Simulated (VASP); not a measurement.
# Cu (Fm-3m) in VASP: single point with HSE06

Aim: the single point of Cu with HSE06.

Program: VASP 6.6.1. These are calculated values, not measurements. Logs are shortened: lines on timing, memory, paths and dates and some standing lists are left out, and cuts for length are marked.

### Step 1. The cell of the first run

Symmetry: Fm-3m, No. 225, cubic system. The conventional cell has a = 3.568 Å, b = 3.568 Å, c = 3.568 Å, α = 90.00°, β = 90.00°, γ = 90.00°. Within 3.3 Å of Cu (site symmetry m-3m) lie 12 Cu at 2.52 Å.

### Step 2. Single point, HSE06

POSCAR

```
Cu
1.0
    0.0000000000      1.7842313441      1.7842313441
    1.7842313441      0.0000000000      1.7842313441
    1.7842313441      1.7842313441      0.0000000000
Cu
1
Direct
    0.0000000000      0.0000000000      0.0000000000
```

INCAR.step1

```
SYSTEM = Cu
ALGO = Normal ; EDIFF = 1E-5
ENCUT = 610 ; GGA = PE
GGA_COMPAT = .FALSE. ; ISIF = 2
ISMEAR = -1 ; LASPH = .TRUE.
LCHARG = .FALSE. ; LREAL = .FALSE.
LWAVE = .TRUE. ; NBANDS = 16
NELM = 120 ; PREC = Accurate
SIGMA = 0.1
```

INCAR.step2

```
SYSTEM = Cu
ALGO = Normal ; EDIFF = 1E-6
ENCUT = 610 ; GGA = PE
GGA_COMPAT = .FALSE. ; HFSCREEN = 0.2079
ISIF = 2 ; ISMEAR = -1
ISTART = 1 ; LASPH = .TRUE.
LCHARG = .FALSE. ; LHFCALC = .TRUE.
LREAL = .FALSE. ; LWAVE = .FALSE.
NBANDS = 16 ; NELM = 120
PREC = Accurate ; PRECFOCK = Normal
SIGMA = 0.1
```

KPOINTS

```
k-points
0
G
  6 6 6
  0 0 0
```

Potentials or basis: VASP PAW PBE potentials, release 64 (Cu_sv_GW).

On the command line:

```
$ cat potpaw_PBE.64/Cu_sv_GW/POTCAR > POTCAR
$ cp INCAR.step1 INCAR
$ mpirun -np 1 vasp_std > vasp.out
$ cp INCAR.step2 INCAR
$ mpirun -np 1 vasp_std > vasp.out
```

OUTCAR:

```text
SYSTEM = Cu
   EDIFF = 1E-6
   ENCUT = 610
   GGA = PE
   HFSCREEN = 0.2079
   ISIF = 2
   ISMEAR = -1
   ISTART = 1
   LASPH = .TRUE.
   LHFCALC = .TRUE.
   LREAL = .FALSE.
   NELM = 120
   PREC = Accurate
   PRECFOCK = Normal

 ion  position               nearest neighbor table
   1  0.000  0.000  0.000-

  LATTYP: Found a face centered cubic cell.
 ALAT       =     3.5684626882

  Lattice vectors:

 A1 = (   0.0000000000,   1.7842313441,   1.7842313441)
 A2 = (   1.7842313441,   0.0000000000,   1.7842313441)
 A3 = (   1.7842313441,   1.7842313441,   0.0000000000)

Analysis of symmetry for initial positions (statically):
=====================================================================
 Subroutine PRICEL returns:
 Original cell was already a primitive cell.

 Routine SETGRP: Setting up the symmetry group for a
 face centered cubic supercell.

 Subroutine GETGRP returns: Found 48 space group operations
 (whereof 48 operations were pure point group operations)
 out of a pool of 48 trial point group operations.

The static configuration has the point symmetry O_h .

Analysis of symmetry for dynamics (positions and initial velocities):
=====================================================================
 Subroutine PRICEL returns:
 Original cell was already a primitive cell.

 Routine SETGRP: Setting up the symmetry group for a
 face centered cubic supercell.

 Subroutine GETGRP returns: Found 48 space group operations
 (whereof 48 operations were pure point group operations)
 out of a pool of 48 trial point group operations.

The dynamic configuration has the point symmetry O_h .

 Subroutine INISYM returns: Found 48 space group operations
 (whereof 48 operations are pure point group operations),
 and found     1 'primitive' translations

----------------------------------------------------------------------------------------

                                     Primitive cell

  volume of cell :      11.3601

  direct lattice vectors                    reciprocal lattice vectors
     0.000000000  1.784231344  1.784231344    -0.280232719  0.280232719  0.280232719
     1.784231344  0.000000000  1.784231344     0.280232719 -0.280232719  0.280232719
     1.784231344  1.784231344  0.000000000     0.280232719  0.280232719 -0.280232719

  length of vectors
     2.523284165  2.523284165  2.523284165     0.485377306  0.485377306  0.485377306

  position of ions in fractional coordinates (direct lattice)
     0.000000000  0.000000000  0.000000000

  ion indices of the primitive-cell ions
   primitive index   ion index
                 1           1

----------------------------------------------------------------------------------------

 KPOINTS: k-points

Automatic generation of k-mesh.
 Grid dimensions read from file:
 generate k-points for:    6    6    6

 Generating k-lattice:

  Cartesian coordinates                     Fractional coordinates (reciprocal lattice)
    -0.046705453  0.046705453  0.046705453     0.166666667  0.000000000  0.000000000
     0.046705453 -0.046705453  0.046705453     0.000000000  0.166666667  0.000000000
     0.046705453  0.046705453 -0.046705453     0.000000000  0.000000000  0.166666667

  Length of vectors
     0.080896218  0.080896218  0.080896218

  Shift w.r.t. Gamma in fractional coordinates (k-lattice)
     0.000000000  0.000000000  0.000000000

 Subroutine IBZKPT returns following result:
 ===========================================

 Found     16 irreducible k-points:

 Following reciprocal coordinates:
            Coordinates               Weight
  0.000000  0.000000  0.000000      1.000000
  0.166667  0.000000  0.000000      8.000000
  0.333333  0.000000  0.000000      8.000000
  0.500000  0.000000  0.000000      4.000000
  0.166667  0.166667  0.000000      6.000000
  0.333333  0.166667  0.000000     24.000000
[... 8 lines left out ...]
 -0.333333  0.333333  0.166667     24.000000
 -0.333333  0.500000  0.166667     12.000000
   k-points           NKPTS =     16   k-points in BZ     NKDIM =    216   number of bands    NBANDS=     16
   number of dos      NEDOS =    301   number of ions     NIONS =      1
   total plane-waves  NPLWV =   8000
   dimension x,y,z NGX =    20 NGY =   20 NGZ =   20
   dimension x,y,z NGXF=    40 NGYF=   40 NGZF=   40
   ions per type =               1
   NGX,Y,Z   is equivalent  to a cutoff of  13.18, 13.18, 13.18 a.u.
   NGXF,Y,Z  is equivalent  to a cutoff of  26.35, 26.35, 26.35 a.u.
 SYSTEM =  Cu
   PREC   = accura    normal or accurate (medium, high low for compatibility)
   ISTART =      1    job   : 0-new  1-cont  2-samecut
   ICHARG =      0    charge: 1-file 2-atom 10-const
   ISPIN  =      1    spin polarized calculation?
   LNONCOLLINEAR =      F non collinear calculations
   LSORBIT =      F    spin-orbit coupling
   LASPH  =      T    aspherical Exc in radial PAW
   ENCUT  =  610.0 eV  44.83 Ry    6.70 a.u.   5.08  5.08  5.08*2*pi/ulx,y,z
   NELM   =    120;   NELMIN=  2; NELMDL=  0     # of ELM steps
   EDIFF  = 0.1E-05   stopping-criterion for ELM
   LREAL  =      F    real-space projection
   EDIFFG = 0.1E-04   stopping-criterion for IOM
   NSW    =      0    number of steps for IOM
   IBRION =     -1    ionic relax: 0-MD 1-quasi-New 2-CG
   NFREE  =      0    steps in history (QN), initial steepest desc. (CG)
   ISIF   =      2    stress and relaxation
   ISYM   =      3    0-nonsym 1-usesym 2-fastsym
   POTIM  = 0.5000    time-step for ionic-motion
   TEBEG  =    0.0;   TEEND  =   0.0 temperature during run
   PSTRESS=    0.0 pullay stress
   NELECT =      19.0000    total number of electrons
   NUPDOWN=      -1.0000    fix difference up-down
   EMIN   =  10.00;   EMAX   =-10.00  energy-range for DOS
   EFERMI =   0.00;   METHOD = LEGACY
   ISMEAR =    -1;   SIGMA  =   0.10  broadening in eV -4-tet -1-fermi 0-gaus
   EFERMI_NEDOS =   21; number of points for ismear=-14 and -15
   IALGO  =     38    algorithm
   IMIX   =      1    mixing-type and parameters
     AMIX     =   0.40;   BMIX     =  1.00
     AMIX_MAG =   1.60;   BMIX_MAG =  1.00
  volume/ion in A,a.u.               =      11.36        76.66
  Fermi-wavevector in a.u.,A,eV,Ry     =   1.943263  3.672234 51.379276  3.776270
  Thomas-Fermi vector in A             =   2.972485
   LORBIT       =      0    0 simple, 1 ext, 2 COOP (PROOUT), +10 PAW based schemes
   GGA     = PE    functional components
   LHFCALC =     T    Hartree Fock is set to
   PRECFOCK=normal    Normal, Fast or Accurate (Low or Medium for compatibility)
   ENCUT4O =  -1.0   cutoff for four orbital integrals eV
   NKREDX  =     1    reduce k-point grid by
   NKREDY  =     1    reduce k-point grid by
   NKREDZ  =     1    reduce k-point grid by
   AEXX    =    0.2500 exact exchange contribution
   HFSCREEN=    0.2079 screening length (either q_TF or 0.3 A-1)
   HFSCREENC=   0.2079 screening length for correlation (either q_TF or 0.3 A-1)
   ENCUTFOCK=  -1.0 apply spherical cutoff to Coloumb kernel
   IVDW    =     0    specifies the selected vdW correction
   LEPSILON=     F    determine dielectric tensor
   LRPA    =     F    only Hartree local field effects (RPA)
 non-spin polarized calculation
  energy-cutoff  :      610.00
  volume of cell :       11.36
 maximum number of plane-waves:       397
  NGX = 16; NGY = 16; NGZ = 16

 number of electron      19.0000011 magnetization

 Free energy of the ion-electron system (eV)
  ---------------------------------------------------
  ext. energy  EPLUGINS =         0.00000000
  ---------------------------------------------------
  free energy    TOTEN  =        -3.59122049 eV

  energy without entropy =       -3.57551538  energy(sigma->0) =       -3.58336794

 E-fermi :   7.5234     XC(G=0): -10.9530

 val. band max:        7.4697899178   @ k =   0.5000   0.3333   0.1667
 cond. band min:       8.2251907736   @ k =   0.5000   0.1667   0.0000
 fundamental gap:      0.7554008558
 Fermi energy:         7.5234233460

 k-point     1 :       0.0000    0.0000    0.0000
  band No.  band energies     occupation
      1    -110.7566      2.00000
      2     -66.4988      2.00000
      3     -66.4988      2.00000
      4     -66.4988      2.00000
      5      -2.8931      2.00000
      6       3.2212      2.00000
[... 8 lines left out ...]
     15      37.8752      0.00000
     16      37.8752      0.00000

 k-point     2 :       0.1667    0.0000    0.0000
  band No.  band energies     occupation
      1    -110.7512      2.00000
      2     -66.5345      2.00000
      3     -66.5048      2.00000
      4     -66.5048      2.00000
      5      -1.7548      2.00000
      6       3.0480      2.00000
[... 8 lines left out ...]
     15      39.4376      0.00000
     16      40.0411      0.00000

 k-point     3 :       0.3333    0.0000    0.0000
  band No.  band energies     occupation
      1    -110.7421      2.00000
      2     -66.6096      2.00000
      3     -66.5176      2.00000
      4     -66.5176      2.00000
      5       0.6297      2.00000
      6       3.2840      2.00000
[... 8 lines left out ...]
     15      36.7134      0.00000
     16      36.7134      0.00000

 k-point     4 :       0.5000    0.0000    0.0000
  band No.  band energies     occupation
      1    -110.7374      2.00000
      2     -66.6472      2.00000
      3     -66.5243      2.00000
      4     -66.5243      2.00000
      5       1.1287      2.00000
      6       3.1487      2.00000
[... 8 lines left out ...]
     15      35.0055      0.00000
     16      35.0055      0.00000
[... 172 lines left out ...]
 k-point    14 :       0.5000    0.3333    0.1667
  band No.  band energies     occupation
      1    -110.7362      2.00000
      2     -66.6113      2.00000
      3     -66.5634      2.00000
      4     -66.5372      2.00000
      5       1.8993      2.00000
      6       2.3607      2.00000
[... 8 lines left out ...]
     15      36.2875      0.00000
     16      40.6282      0.00000

 k-point    15 :      -0.3333    0.3333    0.1667
  band No.  band energies     occupation
      1    -110.7328      2.00000
      2     -66.6171      2.00000
      3     -66.5818      2.00000
      4     -66.5463      2.00000
      5       2.2496      2.00000
      6       2.3270      2.00000
[... 8 lines left out ...]
     15      37.7323      0.00000
     16      44.0836      0.00000

 k-point    16 :      -0.3333    0.5000    0.1667
  band No.  band energies     occupation
      1    -110.7308      2.00000
      2     -66.6208      2.00000
      3     -66.5801      2.00000
      4     -66.5598      2.00000
      5       1.7134      2.00000
      6       2.1163      2.00000
[... 8 lines left out ...]
     15      36.4152      0.00000
     16      43.4778      0.00000

------------------------ aborting loop because EDIFF is reached ----------------------------------------

  FORCE on cell =-STRESS in cart. coord.  units (eV):
  Direction    XX          YY          ZZ          XY          YZ          ZX
  --------------------------------------------------------------------------------------
  -------------------------------------------------------------------------------------
  Total        0.2404384      0.2404384      0.2404384      0.0000000      0.0000000     -0.0000000
  in kB       33.9102408     33.9102408     33.9102408      0.0000000      0.0000000     -0.0000000
  external PRESSURE =      33.9102408 kB  Pullay stress =       0.0000000 kB

 VOLUME and BASIS-vectors are now :
 -----------------------------------------------------------------------------
  energy-cutoff  :      610.00
  volume of cell :       11.36
      direct lattice vectors                 reciprocal lattice vectors
     0.000000000  1.784231344  1.784231344    -0.280232719  0.280232719  0.280232719
     1.784231344  0.000000000  1.784231344     0.280232719 -0.280232719  0.280232719
     1.784231344  1.784231344  0.000000000     0.280232719  0.280232719 -0.280232719

 POSITION                                       TOTAL-FORCE (eV/Angst)
 -----------------------------------------------------------------------------------
      0.00000      0.00000      0.00000         0.000000      0.000000      0.000000
 -----------------------------------------------------------------------------------
    total drift:                                0.000000      0.000001      0.000000

  FREE ENERGIE OF THE ION-ELECTRON SYSTEM (eV)
  ---------------------------------------------------
  free  energy   TOTEN  =        -3.5912204931 eV

  energy  without entropy=       -3.5755153816  energy(sigma->0) =       -3.58336794
```

Wall time 21 min (1 thread of Intel Xeon Platinum 8488C (Sapphire Rapids), shared host); peak memory 0.24 GiB.

Results:

```
Free energy            : -3.5912 eV
Pressure               : 3.4 GPa
Band gap on the k mesh : zero (an odd number of electrons rules out a gap without spin polarisation)
```

Caveat: the k points lie up to 0.51 Å⁻¹ apart, too coarse for converged energies and pressures of a metal; the PAW data sets were made with another functional, which shifts forces and pressure a little.

The gap in the log of VASP goes by the Fermi energy; the results here count the filled bands.